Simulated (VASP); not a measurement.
# Si11N16 (a cell with a defect) in VASP: further runs, part 3 of 3

VASP 6.6.1. The steps go on from the part before.

### Step 4. Single point, PBE

INCAR reads:

```
PREC = Accurate
ENCUT = 520
EDIFF = 1E-6
ISMEAR = -1
SIGMA = 0.01
LREAL = False
LASPH = True
NELM = 120
ALGO = Normal
ISIF = 2
LWAVE = False
LCHARG = False
GGA = PE
NELECT = 128.0
NBANDS = 81
GGA_COMPAT = False
```

KPOINTS reads:

```
Automatic mesh
0
Gamma
  1 1 1
  0.25 0.25 0.25
```

POSCAR reads:

```
Si11N16
1.0
    7.6639217100      0.0000000000      0.0000000000
   -3.8319608600      6.6371509000      0.0000000000
    0.0000000000      0.0000000000      5.8525451500
Si N
11 16
Direct
    0.2330415929      0.8307453127      0.3803442678
    0.3970094146      0.2349990265      0.1264280721
    0.8223447725      0.5897654067      0.1251318839
    0.1825822089      0.3975186100      0.3709268266
    0.5883890521      0.7648028614      0.3739887423
    0.7650411217      0.1771568882      0.1243821246
    0.2336552139      0.8315093454      0.8667878453
    0.8237296598      0.5874234380      0.6259580928
    0.1826253757      0.3985428446      0.8752783394
    0.5878551703      0.7635910463      0.8727756675
    0.7715443295      0.1834505526      0.6257838096
    0.3310826625      0.6646431679      0.3663332696
    0.6633787386      0.3322303550      0.1286225020
    0.9670815407      0.6757373861      0.3698380695
    0.3040141845      0.9685664974      0.1240479110
    0.6737160708      0.7052844015      0.1237950296
    0.3318212905      0.3037511171      0.3647443882
    0.0232630654      0.3372287347      0.1224407470
    0.7032954278      0.0287787641      0.3735364605
    0.3311147644      0.6651272612      0.8757359181
    0.6906677059      0.3428276732      0.6320477511
    0.9680286382      0.6782539779      0.8810496746
    0.2932415318      0.9526013639      0.6234643060
    0.6758528182      0.7079088710      0.6232175757
    0.3350214851      0.3092188246      0.8898907854
    0.0374702263      0.3239727456      0.6231027539
    0.7025439555      0.0275735783      0.8756169955
```

Potentials or basis: VASP PAW PBE potentials, release 64 (Si, N).

Launch:

```sh
cat potpaw_PBE.64/Si/POTCAR potpaw_PBE.64/N/POTCAR > POTCAR
mpirun -np 1 vasp_std > vasp.out
```

OUTCAR:

```text
PREC = Accurate
   ENCUT = 520
   EDIFF = 1E-6
   ISMEAR = -1
   LREAL = False
   LASPH = True
   NELM = 120
   ISIF = 2
   GGA = PE
   NELECT = 128.0

 ion  position               nearest neighbor table
   1  0.233  0.831  0.380-  23 1.64  15 1.76  14 1.77  12 1.77   7 2.85   7 3.01   5 3.01   2 3.08
                             8 3.09   3 3.12   4 3.15
   2  0.397  0.235  0.126-  17 1.65  25 1.65  13 1.79  15 1.80   4 2.89   9 2.91   3 3.03   6 3.07
                             1 3.08   7 3.09
   3  0.822  0.590  0.125-  13 1.73  14 1.73  22 1.73  16 1.76   8 2.92   8 2.93   6 2.97   2 3.03
                             5 3.09  10 3.10   1 3.12   7 3.13
   4  0.183  0.398  0.371-  17 1.63  26 1.76  12 1.78  18 1.80   2 2.89   9 2.90   9 2.95   5 2.97
                            11 3.11   6 3.13   1 3.15
   5  0.588  0.765  0.374-  12 1.72  24 1.75  16 1.75  19 1.76  10 2.92  10 2.93   4 2.97   1 3.01
                             3 3.09   6 3.11   8 3.12
   6  0.765  0.177  0.124-  13 1.72  18 1.73  19 1.76  27 1.76  11 2.92  11 2.93   3 2.97   2 3.07
                             5 3.11  10 3.12   4 3.13   9 3.13
   7  0.234  0.832  0.867-  23 1.64  15 1.76  20 1.77  22 1.77   1 2.85   1 3.01  10 3.01   8 3.08
                             2 3.09   3 3.13   9 3.14
   8  0.824  0.587  0.626-  21 1.63  22 1.78  14 1.78  24 1.78  11 2.92   3 2.92   3 2.93   7 3.08
                             1 3.09  10 3.10   5 3.12
   9  0.183  0.399  0.875-  25 1.62  26 1.76  20 1.77  18 1.80   4 2.90   2 2.91   4 2.95  10 2.96
[... 7 lines left out ...]
  14  0.967  0.676  0.370-   3 1.73   1 1.77   8 1.78
  15  0.304  0.969  0.124-   1 1.76   7 1.76   2 1.80
  16  0.674  0.705  0.124-   5 1.75  10 1.76   3 1.76
  17  0.332  0.304  0.365-   4 1.63   2 1.65
  18  0.023  0.337  0.122-   6 1.73   9 1.80   4 1.80
  19  0.703  0.029  0.374-   5 1.76   6 1.76  11 1.80
  20  0.331  0.665  0.876-  10 1.72   7 1.77   9 1.77
  21  0.691  0.343  0.632-  11 1.62   8 1.63
  22  0.968  0.678  0.881-   3 1.73   7 1.77   8 1.78
  23  0.293  0.953  0.623-   7 1.64   1 1.64
  24  0.676  0.708  0.623-  10 1.75   5 1.75   8 1.78
  25  0.335  0.309  0.890-   9 1.62   2 1.65
  26  0.037  0.324  0.623-   4 1.76   9 1.76  11 1.77
  27  0.703  0.028  0.876-  10 1.76   6 1.76  11 1.79

  LATTYP: Found a hexagonal cell.
 ALAT       =     7.6639217100
 C/A-ratio  =     0.7636488695

  Lattice vectors:
[... 190 lines left out ...]
   IVDW    =     0    specifies the selected vdW correction
   LEPSILON=     F    determine dielectric tensor
   LRPA    =     F    only Hartree local field effects (RPA)
 non-spin polarized calculation
  energy-cutoff  :      520.00
  volume of cell :      297.70
 maximum number of plane-waves:      8005
 NGX is ok and might be reduce to    60
   NGX = 29   NGY = 29   NGZ = 21

 number of electron     127.9999993 magnetization

 Free energy of the ion-electron system (eV)
  ---------------------------------------------------
  ext. energy  EPLUGINS =         0.00000000
  ---------------------------------------------------
  free energy    TOTEN  =      -188.44598437 eV

  energy without entropy =     -188.44598437  energy(sigma->0) =     -188.44598437

 E-fermi :   6.9914     XC(G=0): -10.6731

 val. band max:        6.7293504609   @ k =   0.5000  -0.2500   0.2500
 cond. band min:      10.3937402458   @ k =  -0.2500   0.5000   0.2500
 fundamental gap:      3.6643897849
 Fermi energy:         6.9914223047

 k-point     1 :       0.2500    0.2500    0.2500
  band No.  band energies     occupation
      1     -12.0037      2.00000
      2     -11.4564      2.00000
      3     -10.9569      2.00000
      4     -10.7183      2.00000
      5     -10.2969      2.00000
      6     -10.1247      2.00000
[... 463 lines left out ...]
     75      12.2151      0.00000
     76      12.3533      0.00000
 [bands above 76 left out]

------------------------ aborting loop because EDIFF is reached ----------------------------------------

  FORCE on cell =-STRESS in cart. coord.  units (eV):
  Direction    XX          YY          ZZ          XY          YZ          ZX
  --------------------------------------------------------------------------------------
  -------------------------------------------------------------------------------------
  Total       50.4708922     43.5453642     42.9556569     -2.1878657     -0.0449623     -0.0831458
  in kB      271.6276899    234.3554109    231.1816843    -11.7748051     -0.2419812     -0.4474799
  external PRESSURE =     245.7215950 kB  Pullay stress =       0.0000000 kB

 VOLUME and BASIS-vectors are now :
 -----------------------------------------------------------------------------
  energy-cutoff  :      520.00
  volume of cell :      297.70
      direct lattice vectors                 reciprocal lattice vectors
     7.663921710  0.000000000  0.000000000     0.130481500  0.075333529  0.000000000
    -3.831960860  6.637150900  0.000000000     0.000000000  0.150667058  0.000000000
     0.000000000  0.000000000  5.852545150     0.000000000  0.000000000  0.170865833

 POSITION                                       TOTAL-FORCE (eV/Angst)
 -----------------------------------------------------------------------------------
     -1.39737      5.51378      2.22598        -0.065936     -0.094812     -0.007877
      2.14214      1.55972      0.73993        -0.039113      0.109469     -0.034112
      4.04243      3.91436      0.73234         0.000390     -0.044941      0.006292
     -0.12398      2.63839      2.17087        -0.018326      0.016090      0.006881
      1.57867      5.07611      2.18879         0.037257     -0.091250      0.014020
      5.18436      1.17582      0.72795         0.087114      0.118387     -0.005031
[... 19 lines left out ...]
     -0.95428      2.15026      3.64674        -0.080062     -0.088587      0.047997
      5.27858      0.18301      5.12459        -0.007093      0.103353      0.021271
 -----------------------------------------------------------------------------------
    total drift:                                0.000013      0.000132     -0.000250

  FREE ENERGIE OF THE ION-ELECTRON SYSTEM (eV)
  ---------------------------------------------------
  free  energy   TOTEN  =      -188.4459843705 eV

  energy  without entropy=     -188.4459843705  energy(sigma->0) =     -188.44598437
```

Run time: 6 min. Hardware: 1 thread of AMD EPYC 7R43 (Zen 3), shared host; peak memory 0.42 GiB.

Results:

- Free energy: -188.4460 eV
- Largest force: 0.179 eV/Å

Forces on the atoms (eV/Å):
```
Si  -0.066 -0.095 -0.008
Si  -0.039  0.109 -0.034
Si   0.000 -0.045  0.006
Si  -0.018  0.016  0.007
Si   0.037 -0.091  0.014
Si   0.087  0.118 -0.005
Si  -0.074 -0.069  0.085
Si  -0.009 -0.021 -0.039
Si  -0.010  0.021 -0.025
Si   0.045 -0.085  0.017
Si   0.092  0.051 -0.068
N   -0.011 -0.012  0.071
N    0.058  0.001 -0.058
N    0.092  0.129  0.078
N    0.010 -0.109 -0.022
N   -0.016  0.008  0.031
N   -0.015  0.035 -0.113
N   -0.116 -0.100  0.093
N   -0.034  0.064  0.016
N   -0.053 -0.001  0.088
N   -0.012  0.034 -0.109
N    0.055  0.052 -0.136
N    0.033  0.039 -0.028
N   -0.021  0.005  0.046
N    0.074 -0.069  0.022
N   -0.080 -0.089  0.048
N   -0.007  0.103  0.021
```

Caveat: the cell carries a net charge on a neutralising background, which shifts energy and pressure; the cell is charged against a uniform background, so pressure and absolute levels hang on convention.

### Step 5. Single point, PBE

INCAR reads:

```
SYSTEM = Si11N16
PREC = Accurate
ENCUT = 520
EDIFF = 1E-6
ISMEAR = -1
SIGMA = 0.01
LREAL = .False.
LASPH = .True.
NELM = 120
ALGO = Normal
ISIF = 2
LWAVE = .False.
LCHARG = .True.
GGA = PE
LELF = .True.
LVHAR = .True.
NELECT = 128.0
NBANDS = 81
GGA_COMPAT = .False.
```

KPOINTS is that of step 4.

POSCAR reads:

```
Si11N16
1.0
    7.6639217100      0.0000000000      0.0000000000
   -3.8319608600      6.6371509000      0.0000000000
    0.0000000000      0.0000000000      5.8525451500
Si N
11 16
Direct
    0.1997895062      0.8211396851      0.3859525971
    0.4184894385      0.2346702709      0.1202543478
    0.8356760510      0.5944146908      0.1241094227
    0.1918143409      0.4149194499      0.3751033001
    0.5859636748      0.7647290346      0.3669746999
    0.7778692984      0.1717265461      0.1248767812
    0.2089878092      0.8241366036      0.8662983147
    0.5436215619      0.4150139181      0.6099754737
    0.1915089899      0.4153690404      0.8770772149
    0.5887226281      0.7615879277      0.8743624985
    0.7804200200      0.1755492707      0.6269053730
    0.3283859398      0.6733618185      0.3631261179
    0.6732160758      0.3236453461      0.1294057509
    0.9557065738      0.6569058118      0.3684260343
    0.2901416404      0.9766732891      0.1266172205
    0.6689448340      0.6994917051      0.1218627079
    0.3767640661      0.3435748312      0.3695732275
    0.0435033777      0.3164386394      0.1269049586
    0.7174330804      0.0265871611      0.3745625098
    0.3331142063      0.6745374736      0.8800219166
    0.6768778071      0.3110675094      0.6401907040
    0.9684202993      0.6548157584      0.8903194878
    0.2784421622      0.9560272315      0.6248387507
    0.6374759593      0.6785230693      0.6191410587
    0.3716462938      0.3411960997      0.8765403544
    0.0487171464      0.3181993346      0.6248380672
    0.7205128632      0.0243972154      0.8755426688
```

Launch:

```sh
cat potpaw_PBE.64/Si/POTCAR potpaw_PBE.64/N/POTCAR > POTCAR
mpirun -np 1 vasp_std > vasp.out
```

It took 7.1 min on 1 thread of AMD EPYC 7R43 (Zen 3), shared host; peak memory 0.41 GiB.

Results (log left out):

```
Free energy   : -187.3295 eV
Largest force : 2.018 eV/Å
```

Forces on the atoms (eV/Å):
```
Si   0.130  0.024 -0.070
Si   0.135  0.164 -0.018
Si   0.147  0.004  0.152
Si  -0.214  0.065 -0.050
Si   0.202 -0.134  0.058
Si   0.099  0.081 -0.011
Si  -0.039 -0.053  0.015
Si  -1.320 -0.958  1.188
Si  -0.157  0.103 -0.126
Si   0.083 -0.008  0.059
Si   0.006  0.041 -0.114
N    0.045  0.085  0.054
N    0.125  0.114 -0.110
N    0.439  0.309  0.032
N    0.151  0.049 -0.111
N    0.030 -0.044  0.039
N   -0.278 -0.158 -0.155
N    0.020 -0.107 -0.082
N    0.042  0.017  0.009
N   -0.032  0.035  0.101
N   -0.007  0.205 -0.328
N    0.024  0.045 -0.181
N    0.221  0.150 -0.001
N   -0.053 -0.197  0.021
N    0.279  0.091 -0.381
N   -0.068 -0.031  0.020
N   -0.011  0.112 -0.010
```

Levels at points of the mesh, in eV from the Fermi level:
```csv
k point,band 60,band 61,band 62,band 63,band 64,band 65,band 66,band 67,band 68,band 69
"(0.25, 0.25, 0.25)",-1.58,-1.47,-1.15,-0.99,-0.31,2.99,3.18,3.39,3.77,3.93
```

Caveat: the cell carries a net charge on a neutralising background, which shifts energy and pressure; the cell is charged against a uniform background, so pressure and absolute levels hang on convention.
